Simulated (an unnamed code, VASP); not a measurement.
## YGaS in VASP and in the unnamed code

```
CELL_PARAMETERS angstrom
4.33070 0.00000 0.00000
0.00000 4.33070 0.00000
0.00000 0.00000 6.12453
ATOMIC_POSITIONS crystal
Y 0.50000 0.50000 0.25000
Y 0.50000 0.50000 0.75000
Ga 0.00000 0.00000 0.75000
Ga 0.00000 0.00000 0.25000
S 0.00000 0.50000 0.00000
S 0.50000 0.00000 0.50000
```

Alike in both runs: task relaxation of cell and atoms; functional PBE; k mesh 4 × 4 × 4; occupations gaussian, width 0.1 eV; no spin polarisation.

|  | VASP | unnamed code |
| --- | --- | --- |
| version | VASP 6.6.1 | unnamed code |
| potentials or method | VASP PAW PBE potentials, release 64 (Y_sv, Ga_d, S), cutoff 600 eV | scalar-relativistic, plane waves, PAW |
| valence electrons in the cell | 60 | 60 |

|  | VASP | unnamed code | unnamed code less VASP |
| --- | --- | --- | --- |
| gap on the k mesh at the Fermi level, each at its own relaxed structure (eV) | none | none | - |
| relaxed volume (Å³/atom) | 22.66 | 22.66 | -0.003 |
| relaxed length of the cell vector where the two differ most in proportion (Å) | 7.655 | 7.623 | -0.0322 |

A gap of «none» marks a metal or a gap that the smearing closes.

The k mesh is coarse, so the values compare programs but aren't converged. Noted on VASP's run: the volume moved by over 15 %.

Cost of the runs:

|  | VASP | unnamed code |
| --- | --- | --- |
| wall time | not given | 52 s |
| run on | 1 core | 1 thread |
| processor | Intel Xeon 6975P-C (Granite Rapids) | Arm Neoverse V1 |
| launch command | `mpirun -np 1 vasp_std > vasp.out` | `dft run input.yaml --threads 1 --pin off --max-ram 2048MiB --backend cpu --events-out ev --progress --plain --runs-dir out` |

Each run was timed once on a shared host, so it is rough. The unnamed code's time covers its whole relaxation, of 9 steps. The unnamed code was a development build. These times show the scale of the cost.
